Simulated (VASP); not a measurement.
# BaTiO3 (P4mm) in VASP: a series of runs

Aim: see how the results for BaTiO3 move with the level of theory and the settings. Levels: PBE, r2SCAN. Tasks: single point.

Everything below comes from runs of VASP 6.6.1. Logs are shortened: lines on timing, memory, paths and dates and some standing lists are left out, and cuts for length are marked.

### Step 1. The cell of the first run

The structure is tetragonal, space group P4mm (No. 99). Conventional cell: a = 3.986 Å, b = 3.986 Å, c = 4.198 Å, α = 90.00°, β = 90.00°, γ = 90.00°. Ba (site symmetry 4mm) has 12 O at 2.80 to 2.99 Å and 8 Ti at 3.47 to 3.56 Å within 3.7 Å. Ti (site symmetry 4mm) has 6 O at 1.81 to 2.39 Å within 2.4 Å. Within 3.0 Å of O (site symmetry 2mm) lie 2 Ti at 2.00 Å and 4 Ba at 2.80 to 2.99 Å and 8 O at 2.82 to 2.96 Å. Within 2.4 Å of O (site symmetry 4mm) lie 2 Ti at 1.81 to 2.39 Å.

### Step 2. Single point, PBE

Input file INCAR:

```
PREC     = Accurate       # precision mode
ENCUT    = 520            # plane-wave cutoff, eV
EDIFF    = 1E-6           # SCF threshold, eV
ISMEAR   = -1             # smearing method
SIGMA    = 0.05           # smearing width, eV
LREAL    = False          # projectors in reciprocal space
LASPH    = True           # aspherical terms in the spheres
NELM     = 100            # most SCF steps
ALGO     = Normal         # electronic algorithm
ISIF     = 2              # what is computed and relaxed
LWAVE    = False          # write WAVECAR
LCHARG   = True           # write CHGCAR
GGA      = PE             # functional
LELF     = True           # ELF
LVHAR    = True         
NBANDS   = 28             # bands
```

Input file KPOINTS:

```
regular mesh
0
Gamma
  7 7 7
```

Input file POSCAR:

```
BaTiO3
1.0
    3.9862170493      0.0000000000      0.0000000000
    0.0000000000      3.9862170493      0.0000000000
    0.0000000000      0.0000000000      4.1980520875
Ba Ti O
1 1 3
Direct
    0.0000000000      0.0000000000     -0.0104278033
    0.5000000000      0.5000000000      0.4722949761
    0.0000000000      0.5000000000      0.5202803678
    0.5000000000      0.0000000000      0.5202803678
    0.5000000000      0.5000000000      0.0405720917
```

Potentials or basis: VASP PAW PBE potentials, release 64 (Ba_sv, Ti_sv, O).

Started as:

```sh
$ cat potpaw_PBE.64/Ba_sv/POTCAR potpaw_PBE.64/Ti_sv/POTCAR potpaw_PBE.64/O/POTCAR > POTCAR
$ mpirun -np 1 vasp_std > vasp.out
```

OUTCAR:

```text
PREC = Accurate
   ENCUT = 520
   EDIFF = 1E-6
   ISMEAR = -1
   LREAL = False
   LASPH = True
   NELM = 100
   ISIF = 2
   GGA = PE

 ion  position               nearest neighbor table
   1  0.000  0.000  0.990-   3 2.80   4 2.80   3 2.80   4 2.80   5 2.83   5 2.83   5 2.83   5 2.83
                             4 2.99   3 2.99   4 2.99   3 2.99   2 3.47   2 3.47   2 3.47   2 3.47
   2  0.500  0.500  0.472-   5 1.81   4 2.00   3 2.00   4 2.00   3 2.00   5 2.39   1 3.47   1 3.47
                             1 3.47   1 3.47   1 3.56   1 3.56   1 3.56   1 3.56
   3  0.000  0.500  0.520-   2 2.00   2 2.00   1 2.80   1 2.80   1 2.99   1 2.99
   4  0.500  0.000  0.520-   2 2.00   2 2.00   1 2.80   1 2.80   1 2.99   1 2.99
   5  0.500  0.500  0.041-   2 1.81   2 2.39   1 2.83   1 2.83   1 2.83   1 2.83

  LATTYP: Found a simple tetragonal cell.
 ALAT       =     3.9862170493
 C/A-ratio  =     1.0531418725

  Lattice vectors:

 A1 = (   3.9862170493,   0.0000000000,   0.0000000000)
 A2 = (   0.0000000000,   3.9862170493,   0.0000000000)
 A3 = (   0.0000000000,   0.0000000000,   4.1980520875)

Analysis of symmetry for initial positions (statically):
=====================================================================
 Subroutine PRICEL returns:
 Original cell was already a primitive cell.

 Routine SETGRP: Setting up the symmetry group for a
 simple tetragonal supercell.

 Subroutine GETGRP returns: Found  8 space group operations
 (whereof  8 operations were pure point group operations)
 out of a pool of 16 trial point group operations.

The static configuration has the point symmetry C_4v.

Analysis of symmetry for dynamics (positions and initial velocities):
=====================================================================
 Subroutine PRICEL returns:
 Original cell was already a primitive cell.

 Routine SETGRP: Setting up the symmetry group for a
 simple tetragonal supercell.

 Subroutine GETGRP returns: Found  8 space group operations
 (whereof  8 operations were pure point group operations)
 out of a pool of 16 trial point group operations.

The dynamic configuration has the point symmetry C_4v.

 Subroutine INISYM returns: Found  8 space group operations
 (whereof  8 operations are pure point group operations),
 and found     1 'primitive' translations

----------------------------------------------------------------------------------------

                                     Primitive cell

[... 96 lines left out ...]
   EDIFF  = 0.1E-05   stopping-criterion for ELM
   LREAL  =      F    real-space projection
   EDIFFG = 0.1E-04   stopping-criterion for IOM
   NSW    =      0    number of steps for IOM
   IBRION =     -1    ionic relax: 0-MD 1-quasi-New 2-CG
   NFREE  =      0    steps in history (QN), initial steepest desc. (CG)
   ISIF   =      2    stress and relaxation
   ISYM   =      2    0-nonsym 1-usesym 2-fastsym
   POTIM  = 0.5000    time-step for ionic-motion
   TEBEG  =    0.0;   TEEND  =   0.0 temperature during run
   PSTRESS=    0.0 pullay stress
   NELECT =      40.0000    total number of electrons
   NUPDOWN=      -1.0000    fix difference up-down
   EMIN   =  10.00;   EMAX   =-10.00  energy-range for DOS
   EFERMI =   0.00;   METHOD = LEGACY
   ISMEAR =    -1;   SIGMA  =   0.05  broadening in eV -4-tet -1-fermi 0-gaus
   EFERMI_NEDOS =   21; number of points for ismear=-14 and -15
   IALGO  =     38    algorithm
   IMIX   =      4    mixing-type and parameters
     AMIX     =   0.40;   BMIX     =  1.00
     AMIX_MAG =   1.60;   BMIX_MAG =  1.00
  volume/ion in A,a.u.               =      13.34        90.03
  Fermi-wavevector in a.u.,A,eV,Ry     =   1.380506  2.608778 25.929935  1.905796
  Thomas-Fermi vector in A             =   2.505377
   LORBIT       =      0    0 simple, 1 ext, 2 COOP (PROOUT), +10 PAW based schemes
   GGA     = PE    functional components
   LHFCALC =     F    Hartree Fock is set to
   AEXX    =    0.0000 exact exchange contribution
   IVDW    =     0    specifies the selected vdW correction
   LEPSILON=     F    determine dielectric tensor
   LRPA    =     F    only Hartree local field effects (RPA)
 non-spin polarized calculation
  energy-cutoff  :      520.00
  volume of cell :       66.71
 maximum number of plane-waves:      1828
 NGX is ok and might be reduce to    30

 number of electron      39.9999983 magnetization

 Free energy of the ion-electron system (eV)
  ---------------------------------------------------
  ext. energy  EPLUGINS =         0.00000000
  ---------------------------------------------------
  free energy    TOTEN  =       -40.04019522 eV

  energy without entropy =      -40.04019522  energy(sigma->0) =      -40.04019522

 E-fermi :   4.6452     XC(G=0): -11.0258

 val. band max:        3.6386846798   @ k =   0.4286   0.4286   0.4286
 cond. band min:       5.5344593264   @ k =   0.0000   0.0000   0.0000
 fundamental gap:      1.8957746466
 Fermi energy:         4.6452163273

 k-point     1 :       0.0000    0.0000    0.0000
  band No.  band energies     occupation
      1     -52.9043      2.00000
      2     -29.2395      2.00000
      3     -29.1017      2.00000
      4     -29.1017      2.00000
      5     -21.4394      2.00000
      6     -13.2679      2.00000
[... 733 lines left out ...]
     27      11.5897      0.00000
     28      12.2146      0.00000

 [... further k-points ...]

------------------------ aborting loop because EDIFF is reached ----------------------------------------

  FORCE on cell =-STRESS in cart. coord.  units (eV):
  Direction    XX          YY          ZZ          XY          YZ          ZX
  --------------------------------------------------------------------------------------
  -------------------------------------------------------------------------------------
  Total        0.6477605      0.6477605      0.6966782      0.0000000     -0.0000000      0.0000000
  in kB       15.5580572     15.5580572     16.7329734      0.0000000     -0.0000000      0.0000000
  external PRESSURE =      15.9496959 kB  Pullay stress =       0.0000000 kB

 VOLUME and BASIS-vectors are now :
 -----------------------------------------------------------------------------
  energy-cutoff  :      520.00
  volume of cell :       66.71
      direct lattice vectors                 reciprocal lattice vectors
     3.986217049  0.000000000  0.000000000     0.250864413  0.000000000  0.000000000
     0.000000000  3.986217049  0.000000000     0.000000000  0.250864413  0.000000000
     0.000000000  0.000000000  4.198052087     0.000000000  0.000000000  0.238205715

 POSITION                                       TOTAL-FORCE (eV/Angst)
 -----------------------------------------------------------------------------------
      0.00000      0.00000      4.15428         0.000000      0.000000      0.047278
      1.99311      1.99311      1.98272         0.000000      0.000000      0.082767
      0.00000      1.99311      2.18416         0.000000      0.000000     -0.024676
      1.99311      0.00000      2.18416         0.000000      0.000000     -0.024676
      1.99311      1.99311      0.17032        -0.000000     -0.000000     -0.080693
 -----------------------------------------------------------------------------------
    total drift:                                0.000000      0.000000      0.000276

  FREE ENERGIE OF THE ION-ELECTRON SYSTEM (eV)
  ---------------------------------------------------
  free  energy   TOTEN  =       -40.0401952202 eV

  energy  without entropy=      -40.0401952196  energy(sigma->0) =      -40.04019522
```

OSZICAR:

```text
N       E                     dE             d eps       ncg     rms          rms(c)
DAV:   1     0.440869021713E+03    0.44087E+03   -0.20748E+04  2240   0.154E+03
DAV:   2    -0.401993648562E+01   -0.44489E+03   -0.42473E+03  2576   0.429E+02
DAV:   3    -0.484790325892E+02   -0.44459E+02   -0.44057E+02  3068   0.135E+02
DAV:   4    -0.506493637809E+02   -0.21703E+01   -0.21656E+01  3436   0.254E+01
DAV:   5    -0.507176013180E+02   -0.68238E-01   -0.68230E-01  3032   0.335E+00    0.233E+01
DAV:   6    -0.402891797086E+02    0.10428E+02   -0.56397E+01  3360   0.674E+01    0.102E+01
DAV:   7    -0.402375651874E+02    0.51615E-01   -0.11859E+01  3016   0.254E+01    0.709E+00
DAV:   8    -0.400423602324E+02    0.19520E+00   -0.60884E-01  2728   0.712E+00    0.379E+00
DAV:   9    -0.400729813409E+02   -0.30621E-01   -0.43010E-01  3300   0.592E+00    0.173E+00
DAV:  10    -0.400442730421E+02    0.28708E-01   -0.15689E-01  2748   0.395E+00    0.571E-01
DAV:  11    -0.400406981807E+02    0.35749E-02   -0.14358E-02  3200   0.943E-01    0.221E-01
DAV:  12    -0.400401780607E+02    0.52012E-03   -0.25498E-03  2632   0.353E-01    0.384E-02
DAV:  13    -0.400402163456E+02   -0.38285E-04   -0.16750E-04  2768   0.103E-01    0.406E-02
DAV:  14    -0.400401945233E+02    0.21822E-04   -0.66407E-05  2740   0.835E-02    0.124E-02
DAV:  15    -0.400401952881E+02   -0.76474E-06   -0.15819E-05  3296   0.322E-02    0.435E-03
DAV:  16    -0.400401952202E+02    0.67892E-07   -0.11430E-06  1556   0.912E-03
   1 F= -.40040195E+02 E0= -.40040195E+02  d E =-.588070E-09
```

Wall time 2.7 min (1 thread of Intel Xeon 8259CL, shared host); peak memory 0.22 GiB.

What came out:

```yaml
Free_energy: -40.0402 eV
Pressure: 1.6 GPa
Largest_force: 0.083 eV/Å
Band_gap_on_the_k_mesh: 1.90 eV (least direct gap 2.35 eV)
```

Forces on the atoms (eV/Å):
```
Ba   0.000  0.000  0.047
Ti   0.000  0.000  0.083
O    0.000  0.000 -0.025
O    0.000  0.000 -0.025
O    0.000  0.000 -0.081
```

Stress tensor (GPa, compression positive):
```
1.56 0.00 0.00
0.00 1.56 0.00
0.00 0.00 1.67
```

Levels at points of the mesh, in eV from the valence-band top:
```csv
k point,band 17,band 18,band 19,band 20,band 21,band 22,band 23,band 24
"(0.00, 0.00, 0.00)",-1.22,-0.82,-0.46,-0.46,1.90,2.54,2.54,4.11
```

Caveat: spin-orbit coupling is left out, which moves the levels of the heavy elements. PBE gaps usually lie below the measured ones, often by a third to a half.

### Step 3. Single point, r2SCAN

This run uses another cell than the first one, of 12.98 Å³/atom.

Input file POSCAR:

```
BaTiO3
1.0
    3.9722228226      0.0000000000      0.0000000000
    0.0000000000      3.9722228226      0.0000000000
    0.0000000000      0.0000000000      4.1128061961
Ba Ti O
1 1 3
Direct
    0.0000000000      0.0000000000     -0.0044097778
    0.5000000000      0.5000000000      0.4774872137
    0.0000000000      0.5000000000      0.5176589116
    0.5000000000      0.0000000000      0.5176589116
    0.5000000000      0.5000000000      0.0346047409
```

Input file INCAR.step1:

```
PREC = Accurate
ENCUT = 520
ISMEAR = -1
SIGMA = 0.05
LREAL = False
LASPH = True
NELM = 100
NBANDS = 28
GGA = PE
ALGO = Normal
EDIFF = 1E-4
LWAVE = True
LCHARG = False
```

Input file INCAR.step2:

```
PREC = Accurate
ENCUT = 520
EDIFF = 1E-6
ISMEAR = -1
SIGMA = 0.05
LREAL = False
LASPH = True
NELM = 100
ALGO = Normal
ISIF = 2
LWAVE = False
LCHARG = False
METAGGA = R2SCAN
LMIXTAU = True
NBANDS = 28
ISTART = 1
```

Input file KPOINTS:

```
Automatic mesh
0
Gamma
  7 7 7
```

Potentials or basis: VASP PAW PBE potentials, release 64 (Ba_sv, Ti_sv, O).

Started as:

```sh
$ cat potpaw_PBE.64/Ba_sv/POTCAR potpaw_PBE.64/Ti_sv/POTCAR potpaw_PBE.64/O/POTCAR > POTCAR
$ cp INCAR.step1 INCAR
$ mpirun -np 1 vasp_std > vasp.out
$ cp INCAR.step2 INCAR
$ mpirun -np 1 vasp_std > vasp.out
```

OUTCAR:

```text
PREC = Accurate
   ENCUT = 520
   EDIFF = 1E-6
   ISMEAR = -1
   LREAL = False
   LASPH = True
   NELM = 100
   ISIF = 2
   METAGGA = R2SCAN
   ISTART = 1

 ion  position               nearest neighbor table
   1  0.000  0.000  0.996-   3 2.79   4 2.79   3 2.79   4 2.79   5 2.81   5 2.81   5 2.81   5 2.81
                             4 2.92   3 2.92   4 2.92   3 2.92   2 3.44   2 3.44   2 3.44   2 3.44
   2  0.500  0.500  0.477-   5 1.82   4 1.99   3 1.99   4 1.99   3 1.99   5 2.29   1 3.44   1 3.44
                             1 3.44   1 3.44   1 3.53   1 3.53   1 3.53   1 3.53
   3  0.000  0.500  0.518-   2 1.99   2 1.99   1 2.79   1 2.79   1 2.92   1 2.92
   4  0.500  0.000  0.518-   2 1.99   2 1.99   1 2.79   1 2.79   1 2.92   1 2.92
   5  0.500  0.500  0.035-   2 1.82   2 2.29   1 2.81   1 2.81   1 2.81   1 2.81

  LATTYP: Found a simple tetragonal cell.
 ALAT       =     3.9722228226
 C/A-ratio  =     1.0353916132

  Lattice vectors:

 A1 = (   3.9722228226,   0.0000000000,   0.0000000000)
 A2 = (   0.0000000000,   3.9722228226,   0.0000000000)
 A3 = (   0.0000000000,   0.0000000000,   4.1128061961)

Analysis of symmetry for initial positions (statically):
=====================================================================
 Subroutine PRICEL returns:
 Original cell was already a primitive cell.

 Routine SETGRP: Setting up the symmetry group for a
 simple tetragonal supercell.

 Subroutine GETGRP returns: Found  8 space group operations
 (whereof  8 operations were pure point group operations)
 out of a pool of 16 trial point group operations.

The static configuration has the point symmetry C_4v.

Analysis of symmetry for dynamics (positions and initial velocities):
=====================================================================
 Subroutine PRICEL returns:
 Original cell was already a primitive cell.

 Routine SETGRP: Setting up the symmetry group for a
 simple tetragonal supercell.

 Subroutine GETGRP returns: Found  8 space group operations
 (whereof  8 operations were pure point group operations)
[... 130 lines left out ...]
  Fermi-wavevector in a.u.,A,eV,Ry     =   1.393241  2.632844 26.410560  1.941121
  Thomas-Fermi vector in A             =   2.516906
   LORBIT       =      0    0 simple, 1 ext, 2 COOP (PROOUT), +10 PAW based schemes
   METAGGA = R2SCAN    functional components
   LHFCALC =     F    Hartree Fock is set to
   AEXX    =    0.0000 exact exchange contribution
   IVDW    =     0    specifies the selected vdW correction
   LEPSILON=     F    determine dielectric tensor
   LRPA    =     F    only Hartree local field effects (RPA)
 non-spin polarized calculation
  energy-cutoff  :      520.00
  volume of cell :       64.89
 maximum number of plane-waves:      1779
 NGX is ok and might be reduce to    30

 number of electron      39.9999984 magnetization

 Free energy of the ion-electron system (eV)
  ---------------------------------------------------
  ext. energy  EPLUGINS =         0.00000000
  ---------------------------------------------------
  free energy    TOTEN  =       -74.25938222 eV

  energy without entropy =      -74.25938222  energy(sigma->0) =      -74.25938222

 E-fermi :   4.5539     XC(G=0): -11.8326

 val. band max:        3.4873448346   @ k =   0.4286   0.4286   0.4286
 cond. band min:       5.8093001985   @ k =   0.0000   0.0000   0.0000
 fundamental gap:      2.3219553639
 Fermi energy:         4.5539125303

 k-point     1 :       0.0000    0.0000    0.0000
  band No.  band energies     occupation
      1     -55.2038      2.00000
      2     -30.4721      2.00000
      3     -30.3580      2.00000
      4     -30.3580      2.00000
      5     -22.1102      2.00000
      6     -14.3952      2.00000
[... 733 lines left out ...]
     27      12.4196      0.00000
     28      12.9458      0.00000

 [... further k-points ...]

------------------------ aborting loop because EDIFF is reached ----------------------------------------

  FORCE on cell =-STRESS in cart. coord.  units (eV):
  Direction    XX          YY          ZZ          XY          YZ          ZX
  --------------------------------------------------------------------------------------
  -------------------------------------------------------------------------------------
  Total        0.7573077      0.7573077      0.8242596      0.0000000      0.0000000      0.0000000
  in kB       18.6972412     18.6972412     20.3502221      0.0000000      0.0000000      0.0000000
  external PRESSURE =      19.2482348 kB  Pullay stress =       0.0000000 kB

 VOLUME and BASIS-vectors are now :
 -----------------------------------------------------------------------------
  energy-cutoff  :      520.00
  volume of cell :       64.89
      direct lattice vectors                 reciprocal lattice vectors
     3.972222823  0.000000000  0.000000000     0.251748214  0.000000000  0.000000000
     0.000000000  3.972222823  0.000000000     0.000000000  0.251748214  0.000000000
     0.000000000  0.000000000  4.112806196     0.000000000  0.000000000  0.243142991

 POSITION                                       TOTAL-FORCE (eV/Angst)
 -----------------------------------------------------------------------------------
      0.00000      0.00000      4.09467         0.000000     -0.000000      0.029724
      1.98611      1.98611      1.96381        -0.000000      0.000000      0.165406
      0.00000      1.98611      2.12903         0.000000     -0.000000     -0.018182
      1.98611      0.00000      2.12903        -0.000000     -0.000000     -0.018182
      1.98611      1.98611      0.14232        -0.000000      0.000000     -0.158766
 -----------------------------------------------------------------------------------
    total drift:                                0.000000      0.000000     -0.003897

  FREE ENERGIE OF THE ION-ELECTRON SYSTEM (eV)
  ---------------------------------------------------
  free  energy   TOTEN  =       -74.2593822239 eV

  energy  without entropy=      -74.2593822238  energy(sigma->0) =      -74.25938222
```

OSZICAR.step1:

```text
N       E                     dE             d eps       ncg     rms          rms(c)
DAV:   1     0.436829187003E+03    0.43683E+03   -0.20847E+04  2240   0.155E+03
DAV:   2    -0.480575932608E+01   -0.44163E+03   -0.42047E+03  2572   0.427E+02
DAV:   3    -0.484892790270E+02   -0.43684E+02   -0.43336E+02  3052   0.134E+02
DAV:   4    -0.506178244314E+02   -0.21285E+01   -0.21244E+01  3412   0.250E+01
DAV:   5    -0.506820584035E+02   -0.64234E-01   -0.64224E-01  3004   0.343E+00    0.236E+01
DAV:   6    -0.402193968610E+02    0.10463E+02   -0.56474E+01  3340   0.679E+01    0.101E+01
DAV:   7    -0.401748284849E+02    0.44568E-01   -0.10646E+01  3056   0.243E+01    0.710E+00
DAV:   8    -0.399981003191E+02    0.17673E+00   -0.61836E-01  2724   0.733E+00    0.359E+00
DAV:   9    -0.400348197655E+02   -0.36719E-01   -0.34602E-01  3308   0.505E+00    0.157E+00
DAV:  10    -0.400115929443E+02    0.23227E-01   -0.13763E-01  2704   0.385E+00    0.533E-01
DAV:  11    -0.400087850811E+02    0.28079E-02   -0.11610E-02  3200   0.758E-01    0.193E-01
DAV:  12    -0.400083270777E+02    0.45800E-03   -0.20431E-03  2924   0.345E-01    0.357E-02
DAV:  13    -0.400083357420E+02   -0.86643E-05   -0.13316E-04  1616   0.102E-01
   1 F= -.40008336E+02 E0= -.40008336E+02  d E =-.433923E-09
```

It took 8 min on 1 thread of Intel Xeon 8259CL, shared host; peak memory 0.23 GiB.

Results:

| Item | Value |
| --- | --- |
| Free energy | -74.2594 eV |
| Pressure | 1.9 GPa |
| Largest force | 0.165 eV/Å |
| Band gap on the k mesh | 2.32 eV (least direct gap 2.71 eV) |

Forces in eV/Å, atoms in the order of the input:
```
Ba   0.000  0.000  0.030
Ti   0.000  0.000  0.165
O    0.000  0.000 -0.018
O    0.000  0.000 -0.018
O    0.000  0.000 -0.159
```

Caveat: the PAW data sets were made with another functional, which shifts forces and pressure a little; spin-orbit coupling is left out, which moves the levels of the heavy elements.
